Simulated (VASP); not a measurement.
# GaP (F-43m) in VASP: further runs

The runs below take GaP through G0W0 quasiparticle levels, with r2SCAN, HSE06, PBE.

Program: VASP 6.6.1. These are calculated values, not measurements. Logs are shortened: lines on timing, memory, paths and dates and some standing lists are left out, and cuts for length are marked.

**1. The cell of the first run**

Symmetry: F-43m, No. 216, cubic system. The conventional cell has a = 5.451 Å, b = 5.451 Å, c = 5.451 Å, α = 90.00°, β = 90.00°, γ = 90.00°. Ga (site symmetry -43m) has 4 P at 2.36 Å within 3.1 Å. P (site symmetry -43m) has 4 Ga at 2.36 Å within 3.1 Å.

**2. G0W0 quasiparticle levels, r2SCAN**

Input file POSCAR:

```
GaP
1.0
    0.0000000000      2.7254101930      2.7254101930
    2.7254101930      0.0000000000      2.7254101930
    2.7254101930      2.7254101930      0.0000000000
Ga P
1 1
Direct
    0.0000000000      0.0000000000      0.0000000000
    0.2500000000      0.2500000000      0.2500000000
```

Input file INCAR.step1:

```
SYSTEM = GaP
  PREC = Accurate
  ENCUT = 500
  EDIFF = 1E-8
  ISMEAR = 0
  SIGMA = 0.01
  LREAL = .False.
  LASPH = .True.
  NELM = 60
  ALGO = Normal
  LWAVE = .True.
  LCHARG = .False.
  METAGGA = R2SCAN
  LMIXTAU = .True.
```

Input file INCAR.step2:

```
SYSTEM = GaP
  PREC = Accurate
  ENCUT = 500
  EDIFF = 1E-8
  ISMEAR = 0
  SIGMA = 0.01
  LREAL = .False.
  LASPH = .True.
  NELM = 1
  ALGO = Exact
  LWAVE = .True.
  LCHARG = .False.
  METAGGA = R2SCAN
  LMIXTAU = .True.
  NBANDS = 39
  LOPTICS = .True.
  ISTART = 1
```

Input file INCAR.step3:

```
SYSTEM = GaP
  PREC = Accurate
  ENCUT = 500
  EDIFF = 1E-8
  ISMEAR = 0
  SIGMA = 0.01
  LREAL = .False.
  LASPH = .True.
  ALGO = EVGW0
  LWAVE = .False.
  LCHARG = .False.
  METAGGA = R2SCAN
  LMIXTAU = .True.
  NELMGW = 1
  NBANDS = 39
  ENCUTGW = 60
  NOMEGA = 48
  PRECFOCK = Fast
  ISTART = 1
  NBANDSGW = 17
```

Input file KPOINTS:

```
Automatic mesh
0
Gamma
  4 4 4
  0 0 0
```

Potentials or basis: VASP PAW PBE potentials, release 64 (Ga_d_GW, P_GW).

Run with:

```bash
> cat potpaw_PBE.64/Ga_d_GW/POTCAR potpaw_PBE.64/P_GW/POTCAR > POTCAR
> cp INCAR.step1 INCAR
> mpirun -np 1 vasp_std > vasp.out
> cp INCAR.step2 INCAR
> mpirun -np 1 vasp_std > vasp.out
> cp INCAR.step3 INCAR
> mpirun -np 1 vasp_std > vasp.out
```

OUTCAR:

```text
SYSTEM = GaP
   PREC = Accurate
   ENCUT = 500
   EDIFF = 1E-8
   ISMEAR = 0
   LREAL = .False.
   LASPH = .True.
   METAGGA = R2SCAN
   NELMGW = 1
   ENCUTGW = 60
   PRECFOCK = Fast
   ISTART = 1

 ion  position               nearest neighbor table
   1  0.000  0.000  0.000-   2 2.36   2 2.36   2 2.36   2 2.36
   2  0.250  0.250  0.250-   1 2.36   1 2.36   1 2.36   1 2.36

  LATTYP: Found a face centered cubic cell.
 ALAT       =     5.4508203860

  Lattice vectors:

 A1 = (   0.0000000000,   2.7254101930,   2.7254101930)
 A2 = (   2.7254101930,   0.0000000000,   2.7254101930)
 A3 = (   2.7254101930,   2.7254101930,   0.0000000000)

Analysis of symmetry for initial positions (statically):
=====================================================================
 Subroutine PRICEL returns:
 Original cell was already a primitive cell.

 Routine SETGRP: Setting up the symmetry group for a
 face centered cubic supercell.

 Subroutine GETGRP returns: Found 24 space group operations
 (whereof 24 operations were pure point group operations)
 out of a pool of 48 trial point group operations.

The static configuration has the point symmetry T_d .

Analysis of symmetry for dynamics (positions and initial velocities):
=====================================================================
 Subroutine PRICEL returns:
 Original cell was already a primitive cell.

 Routine SETGRP: Setting up the symmetry group for a
 face centered cubic supercell.

 Subroutine GETGRP returns: Found 24 space group operations
 (whereof 24 operations were pure point group operations)
 out of a pool of 48 trial point group operations.

The dynamic configuration has the point symmetry T_d .

 Subroutine INISYM returns: Found 24 space group operations
 (whereof 24 operations are pure point group operations),
 and found     1 'primitive' translations

----------------------------------------------------------------------------------------

                                     Primitive cell

  volume of cell :      40.4879

  direct lattice vectors                    reciprocal lattice vectors
     0.000000000  2.725410193  2.725410193    -0.183458623  0.183458623  0.183458623
     2.725410193  0.000000000  2.725410193     0.183458623 -0.183458623  0.183458623
     2.725410193  2.725410193  0.000000000     0.183458623  0.183458623 -0.183458623

  length of vectors
     3.854312058  3.854312058  3.854312058     0.317759655  0.317759655  0.317759655

  position of ions in fractional coordinates (direct lattice)
     0.000000000  0.000000000  0.000000000
     0.250000000  0.250000000  0.250000000

  ion indices of the primitive-cell ions
   primitive index   ion index
                 1           1
                 2           2

----------------------------------------------------------------------------------------

 KPOINTS: Automatic mesh

Automatic generation of k-mesh.
 Grid dimensions read from file:
 generate k-points for:    4    4    4

 Generating k-lattice:

  Cartesian coordinates                     Fractional coordinates (reciprocal lattice)
    -0.045864656  0.045864656  0.045864656     0.250000000  0.000000000  0.000000000
     0.045864656 -0.045864656  0.045864656     0.000000000  0.250000000  0.000000000
     0.045864656  0.045864656 -0.045864656     0.000000000  0.000000000  0.250000000

  Length of vectors
     0.079439914  0.079439914  0.079439914

  Shift w.r.t. Gamma in fractional coordinates (k-lattice)
     0.000000000  0.000000000  0.000000000

 Subroutine IBZKPT returns following result:
 ===========================================

 Found      8 irreducible k-points:

 Following reciprocal coordinates:
            Coordinates               Weight
  0.000000  0.000000  0.000000      1.000000
  0.250000  0.000000  0.000000      8.000000
  0.500000  0.000000  0.000000      4.000000
  0.250000  0.250000  0.000000      6.000000
  0.500000  0.250000  0.000000     24.000000
 -0.250000  0.250000  0.000000     12.000000
  0.500000  0.500000  0.000000      3.000000
 -0.250000  0.500000  0.250000      6.000000
   k-points           NKPTS =      8   k-points in BZ     NKDIM =     64   number of bands    NBANDS=     39
   number of dos      NEDOS =    301   number of ions     NIONS =      2
   total plane-waves  NPLWV =  21952
   dimension x,y,z NGX =    28 NGY =   28 NGZ =   28
   dimension x,y,z NGXF=    56 NGYF=   56 NGZF=   56
   ions per type =               1   1
   NGX,Y,Z   is equivalent  to a cutoff of  12.08, 12.08, 12.08 a.u.
   NGXF,Y,Z  is equivalent  to a cutoff of  24.15, 24.15, 24.15 a.u.
 SYSTEM =  GaP
   PREC   = accura    normal or accurate (medium, high low for compatibility)
   ISTART =      1    job   : 0-new  1-cont  2-samecut
   ICHARG =      0    charge: 1-file 2-atom 10-const
   ISPIN  =      1    spin polarized calculation?
   LNONCOLLINEAR =      F non collinear calculations
   LSORBIT =      F    spin-orbit coupling
   LASPH  =      T    aspherical Exc in radial PAW
   ENCUT  =  500.0 eV  36.75 Ry    6.06 a.u.   7.03  7.03  7.03*2*pi/ulx,y,z
   NELM   =     60;   NELMIN=  2; NELMDL=  0     # of ELM steps
   EDIFF  = 0.1E-07   stopping-criterion for ELM
   LREAL  =      F    real-space projection
   EDIFFG = 0.1E-06   stopping-criterion for IOM
   NSW    =      0    number of steps for IOM
   IBRION =     -1    ionic relax: 0-MD 1-quasi-New 2-CG
   NFREE  =      0    steps in history (QN), initial steepest desc. (CG)
   ISIF   =      0    stress and relaxation
   ISYM   =      3    0-nonsym 1-usesym 2-fastsym
   POTIM  = 0.5000    time-step for ionic-motion
   TEBEG  =    0.0;   TEEND  =   0.0 temperature during run
   PSTRESS=    0.0 pullay stress
   NELECT =      18.0000    total number of electrons
   NUPDOWN=      -1.0000    fix difference up-down
   EMIN   =  10.00;   EMAX   =-10.00  energy-range for DOS
   EFERMI =   0.00;   METHOD = LEGACY
   ISMEAR =     0;   SIGMA  =   0.01  broadening in eV -4-tet -1-fermi 0-gaus
   EFERMI_NEDOS =   21; number of points for ismear=-14 and -15
   IALGO  =     38    algorithm
   IMIX   =      4    mixing-type and parameters
     AMIX     =   0.40;   BMIX     =  1.00
     AMIX_MAG =   1.60;   BMIX_MAG =  1.00
  volume/ion in A,a.u.               =      20.24       136.61
  Fermi-wavevector in a.u.,A,eV,Ry     =   1.249464  2.361145 21.240880  1.561161
  Thomas-Fermi vector in A             =   2.383503
   LORBIT       =      0    0 simple, 1 ext, 2 COOP (PROOUT), +10 PAW based schemes
   METAGGA = R2SCAN    functional components
   LHFCALC =     T    Hartree Fock is set to
   PRECFOCK=fast      Normal, Fast or Accurate (Low or Medium for compatibility)
   ENCUT4O =  -1.0   cutoff for four orbital integrals eV
   NKREDX  =     1    reduce k-point grid by
   NKREDY  =     1    reduce k-point grid by
   NKREDZ  =     1    reduce k-point grid by
   AEXX    =    1.0000 exact exchange contribution
   HFSCREEN=    0.0000 screening length (either q_TF or 0.3 A-1)
   HFSCREENC=   0.0000 screening length for correlation (either q_TF or 0.3 A-1)
   ENCUTFOCK=  -1.0 apply spherical cutoff to Coloumb kernel
   IVDW    =     0    specifies the selected vdW correction
   LEPSILON=     F    determine dielectric tensor
   LRPA    =     F    only Hartree local field effects (RPA)
   LRPAFORCE           =     F    calculate RPA forces
   ENCUTGW             =  60.0    cutoff for response function in eV
   ENCUTGWSOFT         =  48.0    soft cutoff for Coulomb kernel in GW response function in eV
   ENCUTLF             =  -1.0    cutoff for local field effects
   NELMGW              =     1    number of iterations in solving QP/BSE equation
   NELMHF              =     1    number of iterations in the inner HF iteration
   NKREDLFX            =     1    NKREDLFY  =   1   NKREDLFZ  =   1
 non-spin polarized calculation
 Gauss-broadening in eV      SIGMA  =   0.01
  energy-cutoff  :      500.00
  volume of cell :       40.49
 maximum number of plane-waves:      1056
  NGX = 16; NGY = 16; NGZ = 16
   NGX = 13   NGY = 13   NGZ = 13
 maximum number of plane-waves:        51
 NGX is ok and might be reduce to    10

 QP shifts <psi_nk| G(iteration)W_0 |psi_nk>: iteration 1
 for sc-GW calculations column KS-energies equals QP-energies in previous step
 and V_xc(KS)=  KS-energies - (<T + V_ion + V_H > + <T+V_H+V_ion>^1  + <V_x>^1)

 k-point   1 :       0.0000    0.0000    0.0000
  band No.  KS-energies  QP-energies   sigma(KS)   V_xc(KS)     V^pw_x(r,r')   Z            occupation Imag(sigma)

      1     -10.8090     -13.7751     -26.9254     -22.6876     -35.0891       0.6999       2.0000       0.2402
      2     -10.8090     -13.7751     -26.9254     -22.6876     -35.0891       0.6999       2.0000       0.2402
      3     -10.8090     -13.7751     -26.9254     -22.6876     -35.0891       0.6999       2.0000       0.2402
      4     -10.6953     -13.7160     -27.1161     -22.8091     -35.2372       0.7013       2.0000       0.2040
      5     -10.6953     -13.7160     -27.1161     -22.8091     -35.2372       0.7013       2.0000       0.2040
      6      -8.8188      -8.5800     -11.7182     -12.0803     -18.6629       0.6593       2.0000       1.1043
[... 9 lines left out ...]
     16      14.3986      14.9740      -9.7978     -10.5542      -5.0286       0.7608       0.0000      -0.2555
     17      17.3646      17.2342      -7.8273      -7.6562      -2.4153       0.7624       0.0000      -0.5072

 k-point   2 :       0.2500    0.0000    0.0000
  band No.  KS-energies  QP-energies   sigma(KS)   V_xc(KS)     V^pw_x(r,r')   Z            occupation Imag(sigma)

      1     -10.8596     -13.7190     -26.5243     -22.4222     -34.6956       0.6970       2.0000       0.2665
      2     -10.7931     -13.7675     -26.9629     -22.7158     -35.1251       0.7003       2.0000       0.2388
      3     -10.7931     -13.7675     -26.9629     -22.7158     -35.1251       0.7003       2.0000       0.2388
      4     -10.6941     -13.7227     -27.1176     -22.8109     -35.2415       0.7032       2.0000       0.2041
      5     -10.6941     -13.7227     -27.1176     -22.8109     -35.2415       0.7032       2.0000       0.2041
      6      -8.0038      -7.8305     -12.2122     -12.4637     -18.9267       0.6891       2.0000       1.0233
[... 9 lines left out ...]
     16      14.7301      14.6555      -7.5619      -7.4650      -2.4429       0.7700       0.0000      -0.3473
     17      18.0097      18.1508      -8.3513      -8.5357      -2.9042       0.7651       0.0000      -0.5710

 k-point   3 :       0.5000    0.0000    0.0000
  band No.  KS-energies  QP-energies   sigma(KS)   V_xc(KS)     V^pw_x(r,r')   Z            occupation Imag(sigma)

      1     -10.9014     -13.7005     -26.2963     -22.2731     -34.4757       0.6957       2.0000       0.2831
      2     -10.7817     -13.7618     -26.9824     -22.7295     -35.1412       0.7007       2.0000       0.2372
      3     -10.7817     -13.7618     -26.9824     -22.7295     -35.1412       0.7007       2.0000       0.2372
      4     -10.6881     -13.7248     -27.1362     -22.8284     -35.2661       0.7049       2.0000       0.2050
      5     -10.6881     -13.7248     -27.1362     -22.8284     -35.2661       0.7049       2.0000       0.2050
      6      -6.6588      -6.5134     -12.9367     -13.1415     -19.3117       0.7098       2.0000       0.8644
[... 9 lines left out ...]
     16      16.4259      17.0243      -9.7318     -10.5158      -4.3868       0.7633       0.0000      -0.4850
     17      18.5575      18.7259      -9.5841      -9.8049      -3.9270       0.7630       0.0000      -0.6953

 k-point   4 :       0.2500    0.2500    0.0000
  band No.  KS-energies  QP-energies   sigma(KS)   V_xc(KS)     V^pw_x(r,r')   Z            occupation Imag(sigma)

      1     -10.8848     -13.7265     -26.4654     -22.3858     -34.6433       0.6966       2.0000       0.2704
      2     -10.7750     -13.7673     -27.0119     -22.7519     -35.1740       0.7024       2.0000       0.2369
      3     -10.7750     -13.7673     -27.0119     -22.7519     -35.1740       0.7024       2.0000       0.2369
      4     -10.7125     -13.7057     -27.0493     -22.7585     -35.1698       0.6976       2.0000       0.2068
      5     -10.6838     -13.7239     -27.1398     -22.8299     -35.2672       0.7054       2.0000       0.2030
      6      -7.7302      -7.5564     -12.2527     -12.5052     -18.8858       0.6885       2.0000       0.9948
[... 37 lines left out ...]
      2     -10.7765     -13.7658     -26.9998     -22.7373     -35.1551       0.7013       2.0000       0.2346
      3     -10.7730     -13.7668     -27.0146     -22.7570     -35.1784       0.7032       2.0000       0.2379
      4     -10.6967     -13.7145     -27.1042     -22.8012     -35.2292       0.7013       2.0000       0.2042
      5     -10.6937     -13.7251     -27.1120     -22.8075     -35.2387       0.7043       2.0000       0.2049
      6      -6.8517      -6.7025     -12.6688     -12.8822     -19.0605       0.6997       2.0000       0.8777
[... 9 lines left out ...]
     16      18.2585      18.6994      -9.7927     -10.3721      -4.0969       0.7610       0.0000      -0.6583
     17      18.4678      18.6528      -8.2306      -8.4722      -2.7904       0.7660       0.0000      -0.5637

 k-point   7 :       0.5000    0.5000    0.0000
  band No.  KS-energies  QP-energies   sigma(KS)   V_xc(KS)     V^pw_x(r,r')   Z            occupation Imag(sigma)

      1     -10.9392     -13.7224     -26.2786     -22.2672     -34.4699       0.6938       2.0000       0.2844
      2     -10.7390     -13.7666     -27.1046     -22.8238     -35.2672       0.7072       2.0000       0.2334
      3     -10.7390     -13.7666     -27.1046     -22.8238     -35.2672       0.7072       2.0000       0.2334
      4     -10.7330     -13.7115     -26.9720     -22.7010     -35.0920       0.6974       2.0000       0.2108
      5     -10.6722     -13.7245     -27.1619     -22.8508     -35.2951       0.7080       2.0000       0.2014
      6      -5.7243      -5.5432     -13.0602     -13.3177     -19.1969       0.7036       2.0000       0.7398
[... 9 lines left out ...]
     16      17.7897      18.2006     -10.0414     -10.5764      -4.6589       0.7681       0.0000      -0.5748
     17      17.7897      18.2006     -10.0414     -10.5764      -4.6589       0.7681       0.0000      -0.5748

 k-point   8 :      -0.2500    0.5000    0.2500
  band No.  KS-energies  QP-energies   sigma(KS)   V_xc(KS)     V^pw_x(r,r')   Z            occupation Imag(sigma)

      1     -10.9202     -13.6953     -26.2861     -22.2810     -34.4824       0.6929       2.0000       0.2852
      2     -10.7663     -13.7702     -27.0413     -22.7684     -35.1972       0.7030       2.0000       0.2331
      3     -10.7440     -13.7534     -27.0635     -22.7918     -35.2237       0.7045       2.0000       0.2322
      4     -10.7121     -13.7153     -27.0690     -22.7747     -35.1932       0.6994       2.0000       0.2073
      5     -10.6859     -13.7169     -27.1233     -22.8192     -35.2526       0.7042       2.0000       0.2029
      6      -5.6292      -5.4662     -13.2639     -13.4941     -19.3919       0.7082       2.0000       0.7261
[... 9 lines left out ...]
     16      18.6437      19.2623      -9.7822     -10.5981      -4.0415       0.7583       0.0000      -0.6718
     17      18.8889      19.0424      -9.3876      -9.5883      -3.7227       0.7649       0.0000      -0.6885
```

Wall time 4.6 min (1 thread of Intel Xeon 8259CL, shared host); peak memory 0.38 GiB.

What came out:

| Property | Result |
| --- | --- |
| Quasiparticle gap | 2.06 eV |
| Least direct quasiparticle gap | 3.01 eV |
| Band gap of the starting levels on the mesh | 1.88 eV |
| Least direct gap of the starting levels on the mesh | 2.33 eV |

Caveat: the k points lie up to 0.50 Å⁻¹ apart; bands, screening cutoff and mesh are small and nothing is extrapolated, so the quasiparticle values aren't converged.

(Continued in part 2 of 2.)
